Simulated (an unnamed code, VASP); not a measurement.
**One calculation of AlNi3, two programs**

POSCAR

```
AlNi3
1.0
    0.0000000000      2.8568417017      2.8568417017
    2.8568417017      0.0000000000      2.8568417017
    2.8568417017      2.8568417017      0.0000000000
Al Ni
1 3
Direct
    0.5000000000      0.5000000000      0.5000000000
    0.2500000000      0.2500000000      0.2500000000
    0.0000000000      0.0000000000      0.0000000000
    0.7500000000      0.7500000000      0.7500000000
```

The input INCAR.step1:

```
SYSTEM = AlNi3
PREC     = Accurate       ! precision mode
ENCUT    = 520            ! plane-wave cutoff, eV
ISMEAR   = 0              ! smearing method
SIGMA    = 0.1            ! smearing width, eV
LREAL    = .False.        ! projectors in reciprocal space
LASPH    = .True.         ! aspherical terms in the spheres
NELM     = 100            ! most SCF steps
NBANDS   = 24             ! bands
GGA      = PE             ! functional
ALGO     = Normal         ! electronic algorithm
EDIFF    = 1E-4           ! SCF threshold, eV
LWAVE    = .True.         ! write WAVECAR
LCHARG   = .False.        ! write CHGCAR
```

INCAR.step2

```
SYSTEM = AlNi3
PREC     = Accurate       ! precision mode
ENCUT    = 520            ! plane-wave cutoff, eV
EDIFF    = 1E-6           ! SCF threshold, eV
ISMEAR   = 0              ! smearing method
SIGMA    = 0.1            ! smearing width, eV
LREAL    = .False.        ! projectors in reciprocal space
LASPH    = .True.         ! aspherical terms in the spheres
NELM     = 100            ! most SCF steps
ALGO     = Normal         ! electronic algorithm
ISIF     = 2              ! what is computed and relaxed
LWAVE    = .False.        ! write WAVECAR
LCHARG   = .False.        ! write CHGCAR
METAGGA  = R2SCAN         ! meta-GGA
LMIXTAU  = .True.       
NBANDS   = 24             ! bands
ISTART   = 1
```

File KPOINTS:

```
regular mesh
0
Gamma
  14 14 14
  0 0 0
```

Input for the unnamed code:

```yaml
crystal:
  lattice:
    - [0.0, 2.8568417017, 2.8568417017]
    - [2.8568417017, 0.0, 2.8568417017]
    - [2.8568417017, 2.8568417017, 0.0]
  atoms:
    - { symbol: Al, position: [0.5, 0.5, 0.5] }
    - { symbol: Ni, position: [0.25, 0.25, 0.25] }
    - { symbol: Ni, position: [0.0, 0.0, 0.0] }
    - { symbol: Ni, position: [0.75, 0.75, 0.75] }
basis:
  ecutwfc: 500
kpoints:
  mp_grid: { grid: [14, 14, 14] }
hamiltonian:
  xc: r2scan
scf:
  occupations: { method: gaussian, width: 0.1 }
output:
  forces: true
  stress: true
  eigenvalues: true
```

Alike in both runs: task single point; functional r2SCAN; k mesh 14 × 14 × 14; occupations gaussian, width 0.1 eV; no spin polarisation.

```csv
,VASP,unnamed code
version,VASP 6.6.1,unnamed code
potentials or method,"VASP PAW PBE potentials, release 64 (Al, Ni)","scalar-relativistic, plane waves, PAW"
plane-wave cutoff (eV),520,500
valence electrons in the cell,33,57
```

|  | VASP | unnamed code | unnamed code less VASP |
| --- | --- | --- | --- |
| gap on the k mesh at the Fermi level (eV) | none | none | - |
| pressure (GPa) | -10.1 | -10.2 | -0.14 |

VASP's potentials were made for PBE, not for r2SCAN. A gap of «none» marks a metal or a gap that the smearing closes. VASP's potentials hold 33 valence electrons a cell and the unnamed code's 57, so a difference there can come from the potentials and not from the codes.

Cost of the runs:

|  | unnamed code | VASP |
| --- | --- | --- |
| wall time | 31 s | not given |
| run on | 1 thread | 1 core |
| processor | Intel Xeon at 2.7 GHz | Intel Xeon 8259CL |
| launch command | `dft run input.yaml --threads 1 --pin off --max-ram 2560MiB --backend cpu --events-out ev --progress --plain --runs-dir out` | `mpirun -np 1 vasp_std > vasp.out` |

Each time is that of a single run on a shared host, so it is rough. A run may also have computed things that aren't shown. The unnamed code was a development build. These times show the scale of the cost.
